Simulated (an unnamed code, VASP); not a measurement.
## TiB: VASP beside the unnamed code

Contents of POSCAR:

```
TiB
1.0
    0.0000000000      2.1535250000      2.2060500000
    2.1535250000      0.0000000000      2.2060500000
    2.1535250000      2.1535250000      0.0000000000
Ti B
1 1
Direct
    0.7500000000      0.7500000000      0.7500000000
    0.0000000000      0.0000000000      0.0000000000
```

File INCAR.step1:

```
SYSTEM = TiB
PREC = Accurate ; ENCUT = 520
ISMEAR = 0 ; SIGMA = 0.15
LREAL = .FALSE. ; LASPH = .TRUE.
NELM = 80 ; NBANDS = 14
GGA = PE ; ALGO = Normal
EDIFF = 1E-4 ; LWAVE = .TRUE.
LCHARG = .FALSE.
```

INCAR.step2

```
SYSTEM = TiB
PREC = Accurate ; ENCUT = 520
EDIFF = 1E-6 ; ISMEAR = 0
SIGMA = 0.15 ; LREAL = .FALSE.
LASPH = .TRUE. ; NELM = 80
ALGO = Normal ; ISIF = 2
LWAVE = .FALSE. ; LCHARG = .FALSE.
METAGGA = R2SCAN ; LMIXTAU = .TRUE.
NBANDS = 14 ; ISTART = 1
```

KPOINTS

```
Automatic mesh
0
G
  20 20 20
  0 0 0
```

Input for the unnamed code:

```yaml
crystal:
  lattice:
    - [0.0, 2.153525, 2.20605]
    - [2.153525, 0.0, 2.20605]
    - [2.153525, 2.153525, 0.0]
  atoms:
    - { symbol: Ti, position: [0.75, 0.75, 0.75] }
    - { symbol: B, position: [0.0, 0.0, 0.0] }
basis:
  ecutwfc: 500
kpoints:
  mp_grid: { grid: [20, 20, 20] }
hamiltonian:
  xc: r2scan
scf:
  occupations: { method: gaussian, width: 0.15 }
output:
  forces: true
  stress: true
  eigenvalues: true
```

Change from the starting cell: strain +0.025 along x and y, +0.050 along z, atoms carried along.

Alike in both runs: task single point; functional r2SCAN; k mesh 20 × 20 × 20; occupations gaussian, width 0.15 eV; no spin polarisation.

```csv
,VASP,unnamed code
version,VASP 6.6.1,unnamed code
potentials or method,"VASP PAW PBE potentials, release 64 (Ti_sv, B)","scalar-relativistic, plane waves, PAW"
plane-wave cutoff (eV),520,500
valence electrons in the cell,15,15
```

The unnamed code gave:

* gap on the k mesh at the Fermi level (eV): none
* pressure (GPa): 82.4
* traceless stress, the component that is largest in VASP (GPa): 2.78

Question: What did VASP give for the same quantities?

Answer: gap on the k mesh at the Fermi level (eV): none; pressure (GPa): 83.2; traceless stress, the component that is largest in VASP (GPa): 2.79.

VASP's potentials were made for PBE, not for r2SCAN. A gap of «none» marks a metal or a gap that the smearing closes. Both programs put the cell under a high pressure, so it lies far from rest at this level.

Noted on VASP's run: the cell as given lies far from equilibrium.

How long it took:

|  | VASP | unnamed code |
| --- | --- | --- |
| wall time | not given | 15 s |
| run on | 1 core | 1 thread |
| processor | Intel Xeon 8259CL | Intel Xeon 6975P-C (Granite Rapids) |
| launch command | `mpirun -np 1 vasp_std > vasp.out` | `dft run input.yaml --threads 1 --pin off --max-ram 2560MiB --backend cpu --events-out ev --progress --plain --runs-dir out` |

Each run was timed once on a host shared with other jobs, which can slow it. A time includes anything else that the run computed. The unnamed code was a development build. These times show the scale of the cost.
